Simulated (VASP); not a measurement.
# Au (a cell with a defect) in VASP: single point with PBEsol

Aim: the single point of Au (a cell with a defect) with PBEsol.

Program: VASP 6.6.1. These are calculated values, not measurements. Logs are shortened: lines on timing, memory, paths and dates and some standing lists are left out, and cuts for length are marked.

**1. The cell of the first run**

The cell holds a defect, 15 atoms: a = 7.203 Å, b = 7.203 Å, c = 7.203 Å, α = 109.47°, β = 109.47°, γ = 109.47°.

**2. Single point, PBEsol**

The input, INCAR:

```
PREC = Accurate
ENCUT = 400
EDIFF = 1E-6
ISMEAR = 1
SIGMA = 0.1
LREAL = F
LASPH = T
NELM = 120
ALGO = Normal
ISIF = 2
LWAVE = F
LCHARG = T
GGA = PS
LELF = T
LVHAR = T
NBANDS = 96
GGA_COMPAT = F
```

The input, KPOINTS:

```
regular mesh
0
Gamma
  3 3 3
```

The input, POSCAR:

```
Au
1.0
   -4.1583739400      4.1583739400      4.1583739400
    4.1583739400     -4.1583739400      4.1583739400
    4.1583739400      4.1583739400     -4.1583739400
Au
15
Direct
    0.1187128400      0.2467612200      0.1287327000
   -0.0192905600      0.2467617700      0.7263802500
    0.0162722800      0.4967378500      0.4810331400
    0.0018099300      0.7468340800      0.2455718000
    0.2298795900     -0.0082541200      0.7627210300
    0.2756659000      0.2467632800      0.5288072800
    0.2487576500      0.7467534000     -0.0013278000
    0.4869871300     -0.0327546000      0.4808158100
    0.5212672000      0.2467648700      0.2665998000
    0.4848998900      0.5017796500      0.0177310700
    0.5017384300      0.7466961400      0.7454975600
    0.7662818600     -0.0032225200      0.2310592000
    0.7190531500      0.2467646100     -0.0282968300
    0.7665086900      0.5262885600      0.7603387800
    0.7487632700      0.7467671500      0.4986766300
```

Potentials or basis: VASP PAW PBE potentials, release 64 (Au).

On the command line:

```bash
cat potpaw_PBE.64/Au/POTCAR > POTCAR
mpirun -np 1 vasp_std > vasp.out
```

OUTCAR:

```text
PREC = Accurate
   ENCUT = 400
   EDIFF = 1E-6
   ISMEAR = 1
   LREAL = F
   LASPH = T
   NELM = 120
   ISIF = 2
   GGA = PS

 ion  position               nearest neighbor table
   1  0.119  0.247  0.129-  13 2.72   6 2.72   2 2.73   9 2.73   3 3.05  12 3.05   5 3.18  10 3.18

   2  0.981  0.247  0.726-   1 2.73   8 2.91  14 2.91  12 2.92   3 2.92   6 2.92   7 2.95  15 2.95
                             5 2.98  10 2.98  13 2.98
   3  0.016  0.497  0.481-  11 2.86   4 2.86   9 2.92   2 2.92   5 2.94  12 2.94  13 3.01   6 3.01
                            15 3.05   7 3.05   1 3.05  14 3.12
   4  0.002  0.747  0.246-   8 2.86  14 2.86  12 2.86   3 2.86   7 2.90   6 2.95  13 2.95  15 2.98
                            10 3.05   5 3.05
   5  0.230  0.992  0.763-   7 2.83  15 2.83   6 2.89  13 2.89   3 2.94   9 2.98   2 2.98  10 3.00
                            11 3.05   4 3.05   8 3.17   1 3.18
   6  0.276  0.247  0.529-   1 2.72  10 2.89   5 2.89   8 2.90  14 2.90   2 2.92   4 2.95  11 2.95
                             9 2.99   3 3.01  12 3.01
   7  0.249  0.747  0.999-   5 2.83  10 2.83   8 2.84  14 2.84   4 2.90   2 2.95   9 2.95  11 2.98
                            12 3.05   3 3.05
   8  0.487  0.967  0.481-   7 2.84  15 2.84   4 2.86  11 2.86   6 2.90  13 2.90   2 2.91   9 2.91
                            12 3.12   5 3.17  14 3.29
   9  0.521  0.247  0.267-   1 2.73   8 2.91  14 2.91  12 2.92   3 2.92  13 2.93  15 2.95   7 2.95
                             5 2.98  10 2.98   6 2.99
  10  0.485  0.502  0.018-  15 2.83   7 2.83   6 2.89  13 2.89  12 2.94   9 2.98   2 2.98   5 3.00
                             4 3.05  11 3.05  14 3.17   1 3.18
  11  0.502  0.747  0.745-  14 2.86   8 2.86   3 2.86  12 2.86  15 2.90   6 2.95  13 2.95   7 2.98
                             5 3.05  10 3.05
  12  0.766  0.997  0.231-   4 2.86  11 2.86   9 2.92   2 2.92  10 2.94   3 2.94  13 3.01   6 3.01
                             7 3.05  15 3.05   1 3.05   8 3.12
  13  0.719  0.247  0.972-   1 2.72  10 2.89   5 2.89   8 2.90  14 2.90   9 2.93  11 2.95   4 2.95
                             2 2.98   3 3.01  12 3.01
  14  0.767  0.526  0.760-  15 2.84   7 2.84  11 2.86   4 2.86   6 2.90  13 2.90   2 2.91   9 2.91
                             3 3.12  10 3.17   8 3.29
  15  0.749  0.747  0.499-  10 2.83   5 2.83  14 2.84   8 2.84  11 2.90   2 2.95   9 2.95   4 2.98
                             3 3.05  12 3.05

  LATTYP: Found a body centered cubic cell.
 ALAT       =     8.3167478800

  Lattice vectors:

 A1 = (  -4.1583739400,   4.1583739400,   4.1583739400)
 A2 = (   4.1583739400,  -4.1583739400,   4.1583739400)
 A3 = (   4.1583739400,   4.1583739400,  -4.1583739400)

Analysis of symmetry for initial positions (statically):
=====================================================================
 Subroutine PRICEL returns:
 Original cell was already a primitive cell.

 Routine SETGRP: Setting up the symmetry group for a
 body centered cubic supercell.

 Subroutine GETGRP returns: Found  1 space group operations
 (whereof  1 operations were pure point group operations)
 out of a pool of 48 trial point group operations.

The static configuration has the point symmetry C_1 .

Analysis of symmetry for dynamics (positions and initial velocities):
=====================================================================
 Subroutine PRICEL returns:
 Original cell was already a primitive cell.

 Routine SETGRP: Setting up the symmetry group for a
 body centered cubic supercell.

 Subroutine GETGRP returns: Found  1 space group operations
 (whereof  1 operations were pure point group operations)
 out of a pool of 48 trial point group operations.

The dynamic configuration has the point symmetry C_1 .

 Subroutine INISYM returns: Found  1 space group operations
 (whereof  1 operations are pure point group operations),
 and found     1 'primitive' translations

----------------------------------------------------------------------------------------

                                     Primitive cell

  volume of cell :     287.6276

  direct lattice vectors                    reciprocal lattice vectors
    -4.158373940  4.158373940  4.158373940     0.000000000  0.120239307  0.120239307
[... 60 lines left out ...]
     0.000000000  0.000000000  0.000000000

 Subroutine IBZKPT returns following result:
 ===========================================

 Found     14 irreducible k-points:

 Following reciprocal coordinates:
            Coordinates               Weight
  0.000000  0.000000  0.000000      1.000000
  0.333333  0.000000  0.000000      2.000000
  0.000000  0.333333  0.000000      2.000000
  0.000000  0.000000  0.333333      2.000000
  0.333333  0.000000 -0.333333      2.000000
  0.333333 -0.333333  0.000000      2.000000
  0.000000  0.333333 -0.333333      2.000000
  0.333333  0.333333  0.000000      2.000000
  0.000000  0.333333  0.333333      2.000000
  0.333333  0.000000  0.333333      2.000000
 -0.333333 -0.333333 -0.333333      2.000000
 -0.333333  0.333333  0.333333      2.000000
  0.333333 -0.333333  0.333333      2.000000
  0.333333  0.333333 -0.333333      2.000000
   k-points           NKPTS =     14   k-points in BZ     NKDIM =     14   number of bands    NBANDS=     96
   number of dos      NEDOS =    301   number of ions     NIONS =     15
   total plane-waves  NPLWV = 110592
   dimension x,y,z NGX =    48 NGY =   48 NGZ =   48
   dimension x,y,z NGXF=    96 NGYF=   96 NGZF=   96
   ions per type =              15
   NGX,Y,Z   is equivalent  to a cutoff of  11.08, 11.08, 11.08 a.u.
   NGXF,Y,Z  is equivalent  to a cutoff of  22.16, 22.16, 22.16 a.u.
 SYSTEM =  unknown system
   PREC   = accura    normal or accurate (medium, high low for compatibility)
   ISTART =      0    job   : 0-new  1-cont  2-samecut
   ICHARG =      2    charge: 1-file 2-atom 10-const
   ISPIN  =      1    spin polarized calculation?
   LNONCOLLINEAR =      F non collinear calculations
   LSORBIT =      F    spin-orbit coupling
   LASPH  =      T    aspherical Exc in radial PAW
   ENCUT  =  400.0 eV  29.40 Ry    5.42 a.u.  11.75 11.75 11.75*2*pi/ulx,y,z
   NELM   =    120;   NELMIN=  2; NELMDL= -5     # of ELM steps
   EDIFF  = 0.1E-05   stopping-criterion for ELM
   LREAL  =      F    real-space projection
   EDIFFG = 0.1E-04   stopping-criterion for IOM
   NSW    =      0    number of steps for IOM
   IBRION =     -1    ionic relax: 0-MD 1-quasi-New 2-CG
   NFREE  =      0    steps in history (QN), initial steepest desc. (CG)
   ISIF   =      2    stress and relaxation
   ISYM   =      2    0-nonsym 1-usesym 2-fastsym
   POTIM  = 0.5000    time-step for ionic-motion
   TEBEG  =    0.0;   TEEND  =   0.0 temperature during run
   PSTRESS=    0.0 pullay stress
   NELECT =     165.0000    total number of electrons
   NUPDOWN=      -1.0000    fix difference up-down
   EMIN   =  10.00;   EMAX   =-10.00  energy-range for DOS
   EFERMI =   0.00;   METHOD = LEGACY
   ISMEAR =     1;   SIGMA  =   0.10  broadening in eV -4-tet -1-fermi 0-gaus
   EFERMI_NEDOS =   21; number of points for ismear=-14 and -15
   IALGO  =     38    algorithm
   IMIX   =      4    mixing-type and parameters
     AMIX     =   0.40;   BMIX     =  1.00
     AMIX_MAG =   1.60;   BMIX_MAG =  1.00
  volume/ion in A,a.u.               =      19.18       129.40
  Fermi-wavevector in a.u.,A,eV,Ry     =   1.360273  2.570542 25.175424  1.850341
  Thomas-Fermi vector in A             =   2.486949
   LORBIT       =      0    0 simple, 1 ext, 2 COOP (PROOUT), +10 PAW based schemes
   GGA     = PS    functional components
   LHFCALC =     F    Hartree Fock is set to
   AEXX    =    0.0000 exact exchange contribution
   IVDW    =     0    specifies the selected vdW correction
   LEPSILON=     F    determine dielectric tensor
   LRPA    =     F    only Hartree local field effects (RPA)
 non-spin polarized calculation
 Methfessel and Paxton  Order N= 1 SIGMA  =   0.10
  energy-cutoff  :      400.00
  volume of cell :      287.63
 maximum number of plane-waves:      5242
   NGX = 23   NGY = 23   NGZ = 23

 number of electron     165.0000008 magnetization

 Free energy of the ion-electron system (eV)
  ---------------------------------------------------
  ext. energy  EPLUGINS =         0.00000000
  ---------------------------------------------------
  free energy    TOTEN  =       -56.80768934 eV

  energy without entropy =      -56.80886361  energy(sigma->0) =      -56.80808076

 E-fermi :   7.3013     XC(G=0): -12.1380

 val. band max:        7.2769777452   @ k =   0.0000   0.0000   0.0000
 cond. band min:       7.3466017740   @ k =   0.3333  -0.3333   0.3333
 fundamental gap:      0.0696240288
 Fermi energy:         7.3013279387

 k-point     1 :       0.0000    0.0000    0.0000
  band No.  band energies     occupation
      1      -1.4432      2.00000
      2       1.1200      2.00000
      3       1.1247      2.00000
      4       1.4020      2.00000
      5       1.4383      2.00000
      6       1.4925      2.00000
[... 1347 lines left out ...]
     93      11.5405      0.00000
     94      11.9196      0.00000
 [bands above 94 left out]

------------------------ aborting loop because EDIFF is reached ----------------------------------------

  FORCE on cell =-STRESS in cart. coord.  units (eV):
  Direction    XX          YY          ZZ          XY          YZ          ZX
  --------------------------------------------------------------------------------------
  -------------------------------------------------------------------------------------
  Total      -18.6673640    -15.0764378    -18.6673731     -0.0056370      0.0056453      0.2418160
  in kB     -103.9831490    -83.9805490   -103.9831997     -0.0314001      0.0314459      1.3469919
  external PRESSURE =     -97.3156325 kB  Pullay stress =       0.0000000 kB

 VOLUME and BASIS-vectors are now :
 -----------------------------------------------------------------------------
  energy-cutoff  :      400.00
  volume of cell :      287.63
      direct lattice vectors                 reciprocal lattice vectors
    -4.158373940  4.158373940  4.158373940     0.000000000  0.120239307  0.120239307
     4.158373940 -4.158373940  4.158373940     0.120239307  0.000000000  0.120239307
     4.158373940  4.158373940 -4.158373940     0.120239307  0.120239307  0.000000000

 POSITION                                       TOTAL-FORCE (eV/Angst)
 -----------------------------------------------------------------------------------
      1.06779      0.00285      0.98446         0.012363      0.014877     -0.012340
     -0.03147      6.07259      2.08372        -0.009615      0.004732      0.009624
      3.99827      0.00236      0.13297         0.007970      0.001766     -0.036088
      4.11927     -2.07691      2.09196         0.041251      0.000657     -0.041579
      6.33980      0.00355      1.90830        -0.012805     -0.001417      0.036719
      2.07879      2.31917     -0.02652         0.002786     -0.003725     -0.002834
      6.22371      2.08200     -0.01315        -0.043555      0.000173      0.041386
      3.99651      0.00232      4.04783         0.042888      0.000506      0.049081
     -0.03286      2.25010      2.08514        -0.002456     -0.010013      0.002424
      0.14392      0.00354      4.02925        -0.036684     -0.001427      0.012878
      4.11868      2.08143      2.09140         0.041614      0.000678     -0.041255
      1.91932      0.00234      6.37063         0.036074      0.001783     -0.007811
      2.07675      6.00466     -0.02447         0.010819     -0.009313     -0.010852
      2.16285      4.16070      2.21416        -0.049216      0.000494     -0.042849
      2.06538      2.08198      4.14529        -0.041436      0.000228      0.043496
 -----------------------------------------------------------------------------------
    total drift:                               -0.000146      0.000063     -0.000304

  FREE ENERGIE OF THE ION-ELECTRON SYSTEM (eV)
  ---------------------------------------------------
  free  energy   TOTEN  =       -56.8076893371 eV

  energy  without entropy=      -56.8088636065  energy(sigma->0) =      -56.80808076
```

It took 6.5 min on 1 thread of Oxide Virtual Turin-like, shared host; peak memory 0.36 GiB.

Results:

* Free energy: -56.8077 eV
* Pressure: -9.7 GPa
* Largest force: 0.065 eV/Å
* Band gap on the k mesh: zero (an odd number of electrons rules out a gap without spin polarisation)

Forces on the atoms (eV/Å):
```
Au   0.012  0.015 -0.012
Au  -0.010  0.005  0.010
Au   0.008  0.002 -0.036
Au   0.041  0.001 -0.042
Au  -0.013 -0.001  0.037
Au   0.003 -0.004 -0.003
Au  -0.044  0.000  0.041
Au   0.043  0.001  0.049
Au  -0.002 -0.010  0.002
Au  -0.037 -0.001  0.013
Au   0.042  0.001 -0.041
Au   0.036  0.002 -0.008
Au   0.011 -0.009 -0.011
Au  -0.049  0.000 -0.043
Au  -0.041  0.000  0.043
```

Caveat: the PAW data sets were made with another functional, which shifts forces and pressure a little; spin-orbit coupling is left out, which moves the levels of the heavy elements.

The gap in the log of VASP goes by the Fermi energy; the results here count the filled bands.